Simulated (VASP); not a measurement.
# Er4Cl (Pm-3m) in VASP: single point with PBE

Aim: the single point of Er4Cl with PBE.

All numbers are computed with VASP 6.6.1; they aren't measurements. Logs are shortened: lines on timing, memory, paths and dates and some standing lists are left out, and cuts for length are marked.

### 1 The cell of the first run

Symmetry: Pm-3m, No. 221, cubic system. Conventional cell: a = 4.988 Å, b = 4.988 Å, c = 4.988 Å, α = 90.00°, β = 90.00°, γ = 90.00°. Er (site symmetry 4/mmm) has 2 Cl at 2.49 Å within 3.3 Å. Within 4.6 Å of Er (site symmetry m-3m) lie 12 Er at 3.53 Å and 8 Cl at 4.32 Å. Cl (site symmetry m-3m) has 6 Er at 2.49 Å within 3.3 Å.

The cell was generated, and may not be a known phase.

### 2 Single point, PBE

Input file INCAR:

```
SYSTEM = Er4Cl
  PREC = Accurate
  ENCUT = 690
  EDIFF = 1E-6
  ISMEAR = 0
  SIGMA = 0.1
  LREAL = .False.
  LASPH = .True.
  NELM = 300
  ALGO = All
  ISIF = 2
  LWAVE = .False.
  LCHARG = .False.
  GGA = PE
  NBANDS = 56
  GGA_COMPAT = .False.
  LMAXMIX = 6
  ISEARCH = 1
  KPAR = 4
```

Input file KPOINTS:

```
regular mesh
0
Gamma
  4 4 4
  0 0 0
```

Input file POSCAR:

```
Er4Cl
1.0
    4.9877838800      0.0000000000      0.0000000000
    0.0000000000      4.9877838800      0.0000000000
    0.0000000000      0.0000000000      4.9877838800
Er Cl
4 1
Direct
    0.5000000000      0.0000000000      0.0000000000
    0.0000000000      0.5000000000      0.0000000000
    0.0000000000      0.0000000000      0.5000000000
    0.5000000000      0.5000000000      0.5000000000
    0.0000000000      0.0000000000      0.0000000000
```

Potentials or basis: VASP PAW PBE potentials, release 64 (Er, Cl).

Started as:

```bash
$ cat potpaw_PBE.64/Er/POTCAR potpaw_PBE.64/Cl/POTCAR > POTCAR
$ mpirun -np 4 vasp_std > vasp.out
```

OUTCAR:

```text
SYSTEM = Er4Cl
   PREC = Accurate
   ENCUT = 690
   EDIFF = 1E-6
   ISMEAR = 0
   LREAL = .False.
   LASPH = .True.
   NELM = 300
   ISIF = 2
   GGA = PE

 ion  position               nearest neighbor table
   1  0.500  0.000  0.000-   5 2.49   5 2.49   4 3.53   2 3.53   3 3.53   4 3.53   2 3.53   4 3.53
                             4 3.53   2 3.53   3 3.53   3 3.53   3 3.53   2 3.53
   2  0.000  0.500  0.000-   5 2.49   5 2.49   4 3.53   1 3.53   3 3.53   4 3.53   1 3.53   3 3.53
                             3 3.53   3 3.53   1 3.53   4 3.53   4 3.53   1 3.53
   3  0.000  0.000  0.500-   5 2.49   5 2.49   4 3.53   1 3.53   1 3.53   2 3.53   2 3.53   2 3.53
                             4 3.53   2 3.53   1 3.53   4 3.53   1 3.53   4 3.53
   4  0.500  0.500  0.500-   1 3.53   2 3.53   3 3.53   1 3.53   2 3.53   1 3.53   3 3.53   1 3.53
                             2 3.53   3 3.53   2 3.53   3 3.53
   5  0.000  0.000  0.000-   1 2.49   2 2.49   3 2.49   3 2.49   2 2.49   1 2.49

  LATTYP: Found a simple cubic cell.
 ALAT       =     4.9877838800

  Lattice vectors:

 A1 = (   4.9877838800,   0.0000000000,   0.0000000000)
 A2 = (   0.0000000000,   4.9877838800,   0.0000000000)
 A3 = (   0.0000000000,   0.0000000000,   4.9877838800)

Analysis of symmetry for initial positions (statically):
=====================================================================
 Subroutine PRICEL returns:
 Original cell was already a primitive cell.

 Routine SETGRP: Setting up the symmetry group for a
 simple cubic supercell.

 Subroutine GETGRP returns: Found 48 space group operations
 (whereof 48 operations were pure point group operations)
 out of a pool of 48 trial point group operations.

The static configuration has the point symmetry O_h .

Analysis of symmetry for dynamics (positions and initial velocities):
=====================================================================
 Subroutine PRICEL returns:
 Original cell was already a primitive cell.

 Routine SETGRP: Setting up the symmetry group for a
 simple cubic supercell.

 Subroutine GETGRP returns: Found 48 space group operations
 (whereof 48 operations were pure point group operations)
 out of a pool of 48 trial point group operations.

The dynamic configuration has the point symmetry O_h .

 Subroutine INISYM returns: Found 48 space group operations
 (whereof 48 operations are pure point group operations),
 and found     1 'primitive' translations

----------------------------------------------------------------------------------------

                                     Primitive cell

  volume of cell :     124.0860

  direct lattice vectors                    reciprocal lattice vectors
     4.987783880  0.000000000  0.000000000     0.200489842  0.000000000  0.000000000
     0.000000000  4.987783880  0.000000000     0.000000000  0.200489842  0.000000000
     0.000000000  0.000000000  4.987783880     0.000000000  0.000000000  0.200489842

  length of vectors
     4.987783880  4.987783880  4.987783880     0.200489842  0.200489842  0.200489842

  position of ions in fractional coordinates (direct lattice)
     0.500000000  0.000000000  0.000000000
     0.000000000  0.500000000  0.000000000
     0.000000000  0.000000000  0.500000000
     0.500000000  0.500000000  0.500000000
     0.000000000  0.000000000  0.000000000

  ion indices of the primitive-cell ions
   primitive index   ion index
                 1           1
                 2           2
                 3           3
                 4           4
                 5           5

----------------------------------------------------------------------------------------

 KPOINTS: regular mesh

Automatic generation of k-mesh.
 Grid dimensions read from file:
 generate k-points for:    4    4    4

 Generating k-lattice:

  Cartesian coordinates                     Fractional coordinates (reciprocal lattice)
     0.050122460  0.000000000  0.000000000     0.250000000  0.000000000  0.000000000
     0.000000000  0.050122460  0.000000000     0.000000000  0.250000000  0.000000000
     0.000000000  0.000000000  0.050122460     0.000000000  0.000000000  0.250000000

  Length of vectors
     0.050122460  0.050122460  0.050122460

  Shift w.r.t. Gamma in fractional coordinates (k-lattice)
     0.000000000  0.000000000  0.000000000

 Subroutine IBZKPT returns following result:
 ===========================================

 Found     10 irreducible k-points:

 Following reciprocal coordinates:
            Coordinates               Weight
  0.000000  0.000000  0.000000      1.000000
  0.250000  0.000000  0.000000      6.000000
  0.500000  0.000000  0.000000      3.000000
  0.250000  0.250000  0.000000     12.000000
  0.500000  0.250000  0.000000     12.000000
  0.500000  0.500000  0.000000      3.000000
  0.250000  0.250000  0.250000      8.000000
  0.500000  0.250000  0.250000     12.000000
  0.500000  0.500000  0.250000      6.000000
  0.500000  0.500000  0.500000      1.000000
   k-points           NKPTS =     10   k-points in BZ     NKDIM =     10   number of bands    NBANDS=     56
   number of dos      NEDOS =    301   number of ions     NIONS =      5
   total plane-waves  NPLWV = 110592
   dimension x,y,z NGX =    48 NGY =   48 NGZ =   48
   dimension x,y,z NGXF=    96 NGYF=   96 NGZF=   96
   ions per type =               4   1
   NGX,Y,Z   is equivalent  to a cutoff of  16.00, 16.00, 16.00 a.u.
   NGXF,Y,Z  is equivalent  to a cutoff of  32.00, 32.00, 32.00 a.u.
 SYSTEM =  Er4Cl
   PREC   = accura    normal or accurate (medium, high low for compatibility)
   ISTART =      0    job   : 0-new  1-cont  2-samecut
   ICHARG =      2    charge: 1-file 2-atom 10-const
   ISPIN  =      1    spin polarized calculation?
   LNONCOLLINEAR =      F non collinear calculations
   LSORBIT =      F    spin-orbit coupling
   LASPH  =      T    aspherical Exc in radial PAW
   ENCUT  =  690.0 eV  50.71 Ry    7.12 a.u.  10.68 10.68 10.68*2*pi/ulx,y,z
   NELM   =    300;   NELMIN=  2; NELMDL= -5     # of ELM steps
   EDIFF  = 0.1E-05   stopping-criterion for ELM
   LREAL  =      F    real-space projection
   EDIFFG = 0.1E-04   stopping-criterion for IOM
   NSW    =      0    number of steps for IOM
   IBRION =     -1    ionic relax: 0-MD 1-quasi-New 2-CG
   NFREE  =      0    steps in history (QN), initial steepest desc. (CG)
   ISIF   =      2    stress and relaxation
   ISYM   =      2    0-nonsym 1-usesym 2-fastsym
   POTIM  = 0.5000    time-step for ionic-motion
   TEBEG  =    0.0;   TEEND  =   0.0 temperature during run
   PSTRESS=    0.0 pullay stress
   NELECT =      95.0000    total number of electrons
   NUPDOWN=      -1.0000    fix difference up-down
   EMIN   =  10.00;   EMAX   =-10.00  energy-range for DOS
   EFERMI =   0.00;   METHOD = LEGACY
   ISMEAR =     0;   SIGMA  =   0.10  broadening in eV -4-tet -1-fermi 0-gaus
   EFERMI_NEDOS =   21; number of points for ismear=-14 and -15
   IALGO  =     58    algorithm
   IMIX   =      4    mixing-type and parameters
     AMIX     =   0.40;   BMIX     =  1.00
     AMIX_MAG =   1.60;   BMIX_MAG =  1.00
  volume/ion in A,a.u.               =      24.82       167.47
  Fermi-wavevector in a.u.,A,eV,Ry     =   1.497643  2.830136 30.516992  2.242936
  Thomas-Fermi vector in A             =   2.609505
   LORBIT       =      0    0 simple, 1 ext, 2 COOP (PROOUT), +10 PAW based schemes
   GGA     = PE    functional components
   LHFCALC =     F    Hartree Fock is set to
   AEXX    =    0.0000 exact exchange contribution
   IVDW    =     0    specifies the selected vdW correction
   LEPSILON=     F    determine dielectric tensor
   LRPA    =     F    only Hartree local field effects (RPA)
 non-spin polarized calculation
 Gauss-broadening in eV      SIGMA  =   0.10
  energy-cutoff  :      690.00
  volume of cell :      124.09
 maximum number of plane-waves:      5137
 NGX is ok and might be reduce to    48
   NGX = 21   NGY = 21   NGZ = 21

 number of electron      95.0000024 magnetization

 Free energy of the ion-electron system (eV)
  ---------------------------------------------------
  ext. energy  EPLUGINS =         0.00000000
  ---------------------------------------------------
  free energy    TOTEN  =       -18.79663742 eV

  energy without entropy =      -18.27315185  energy(sigma->0) =      -18.53489463

 E-fermi :   3.5381     XC(G=0): -10.6896

 val. band max:        3.5319940327   @ k =   0.5000   0.5000   0.5000
 cond. band min:       3.5444807394   @ k =   0.5000   0.5000   0.0000
 fundamental gap:      0.0124867067
 Fermi energy:         3.5380998292

 k-point     1 :       0.0000    0.0000    0.0000
  band No.  band energies     occupation
      1     -44.5006      2.00000
      2     -44.4291      2.00000
      3     -44.3848      2.00000
      4     -44.3848      2.00000
      5     -19.3950      2.00000
      6     -19.3950      2.00000
[... 48 lines left out ...]
     55       6.1004      0.00000
     56       6.1839      0.00000

 k-point     2 :       0.2500    0.0000    0.0000
  band No.  band energies     occupation
      1     -44.4958      2.00000
      2     -44.4270      2.00000
      3     -44.3916      2.00000
      4     -44.3847      2.00000
      5     -19.4953      2.00000
      6     -19.3525      2.00000
[... 48 lines left out ...]
     55       5.5236      0.00000
     56       6.2709      0.00000

 k-point     3 :       0.5000    0.0000    0.0000
  band No.  band energies     occupation
      1     -44.4905      2.00000
      2     -44.4231      2.00000
      3     -44.4004      2.00000
      4     -44.3847      2.00000
      5     -19.6137      2.00000
      6     -19.2999      2.00000
[... 48 lines left out ...]
     55       4.8552      0.00000
     56       5.8766      0.00000

 k-point     4 :       0.2500    0.2500    0.0000
  band No.  band energies     occupation
      1     -44.4924      2.00000
      2     -44.4235      2.00000
      3     -44.3940      2.00000
      4     -44.3887      2.00000
      5     -19.7697      2.00000
      6     -19.3143      2.00000
[... 48 lines left out ...]
     55       5.2507      0.00000
     56       5.3451      0.00000

 k-point     5 :       0.5000    0.2500    0.0000
  band No.  band energies     occupation
      1     -44.4890      2.00000
      2     -44.4173      2.00000
      3     -44.4018      2.00000
      4     -44.3902      2.00000
      5     -19.9398      2.00000
      6     -19.2685      2.00000
[... 48 lines left out ...]
     55       4.7705      0.00000
     56       4.8826      0.00000

 k-point     6 :       0.5000    0.5000    0.0000
  band No.  band energies     occupation
      1     -44.4875      2.00000
      2     -44.4038      2.00000
      3     -44.4033      2.00000
      4     -44.4033      2.00000
      5     -20.1351      2.00000
      6     -19.2327      2.00000
[... 48 lines left out ...]
     55       4.9017      0.00000
     56       5.2842      0.00000

 k-point     7 :       0.2500    0.2500    0.2500
  band No.  band energies     occupation
      1     -44.4904      2.00000
      2     -44.4199      2.00000
      3     -44.3940      2.00000
      4     -44.3940      2.00000
      5     -20.0239      2.00000
      6     -19.1597      2.00000
[... 48 lines left out ...]
     55       5.0885      0.00000
     56       5.6737      0.00000

 k-point     8 :       0.5000    0.2500    0.2500
  band No.  band energies     occupation
      1     -44.4883      2.00000
      2     -44.4131      2.00000
      3     -44.4025      2.00000
      4     -44.3939      2.00000
      5     -20.1991      2.00000
      6     -19.0949      2.00000
[... 48 lines left out ...]
     55       4.7449      0.00000
     56       5.0713      0.00000

 k-point     9 :       0.5000    0.5000    0.2500
  band No.  band energies     occupation
      1     -44.4875      2.00000
      2     -44.4035      2.00000
      3     -44.4032      2.00000
      4     -44.4032      2.00000
      5     -20.3818      2.00000
      6     -19.1173      2.00000
[... 48 lines left out ...]
     55       4.6556      0.00000
     56       5.9674      0.00000

 k-point    10 :       0.5000    0.5000    0.5000
  band No.  band energies     occupation
      1     -44.4874      2.00000
      2     -44.4032      2.00000
      3     -44.4032      2.00000
      4     -44.4032      2.00000
      5     -20.5628      2.00000
      6     -19.1870      2.00000
[... 48 lines left out ...]
     55       4.7694      0.00000
     56       6.2310      0.00000

------------------------ aborting loop because EDIFF is reached ----------------------------------------

  FORCE on cell =-STRESS in cart. coord.  units (eV):
  Direction    XX          YY          ZZ          XY          YZ          ZX
  --------------------------------------------------------------------------------------
  -------------------------------------------------------------------------------------
  Total        8.0839662      8.0839662      8.0839662     -0.0000000     -0.0000000      0.0000000
  in kB      104.3787730    104.3787730    104.3787730     -0.0000000     -0.0000000      0.0000000
  external PRESSURE =     104.3787730 kB  Pullay stress =       0.0000000 kB

 VOLUME and BASIS-vectors are now :
 -----------------------------------------------------------------------------
  energy-cutoff  :      690.00
  volume of cell :      124.09
      direct lattice vectors                 reciprocal lattice vectors
     4.987783880  0.000000000  0.000000000     0.200489842  0.000000000  0.000000000
     0.000000000  4.987783880  0.000000000     0.000000000  0.200489842  0.000000000
     0.000000000  0.000000000  4.987783880     0.000000000  0.000000000  0.200489842

 POSITION                                       TOTAL-FORCE (eV/Angst)
 -----------------------------------------------------------------------------------
      2.49389      0.00000      0.00000         0.000000      0.000000      0.000000
      0.00000      2.49389      0.00000         0.000000      0.000000      0.000000
      0.00000      0.00000      2.49389         0.000000      0.000000      0.000000
      2.49389      2.49389      2.49389         0.000000      0.000000      0.000000
      0.00000      0.00000      0.00000         0.000000      0.000000      0.000000
 -----------------------------------------------------------------------------------
    total drift:                                0.000000     -0.000000      0.000000

  FREE ENERGIE OF THE ION-ELECTRON SYSTEM (eV)
  ---------------------------------------------------
  free  energy   TOTEN  =       -18.7966374205 eV

  energy  without entropy=      -18.2731557600  energy(sigma->0) =      -18.53489659
```

Wall time 13 min (4 MPI ranks of AMD EPYC 9R45 (Zen 5), shared host); peak memory 0.43 GiB.

What came out:

```
Free energy            : -18.7966 eV
Pressure               : 10.4 GPa
Band gap on the k mesh : zero (an odd number of electrons rules out a gap without spin polarisation)
```

Caveat: the cell stands under pressure; spin-orbit coupling is left out, which moves the levels of the heavy elements; the run has no spin polarisation; semilocal functionals describe open f shells poorly, which spoils levels, moments and volumes.
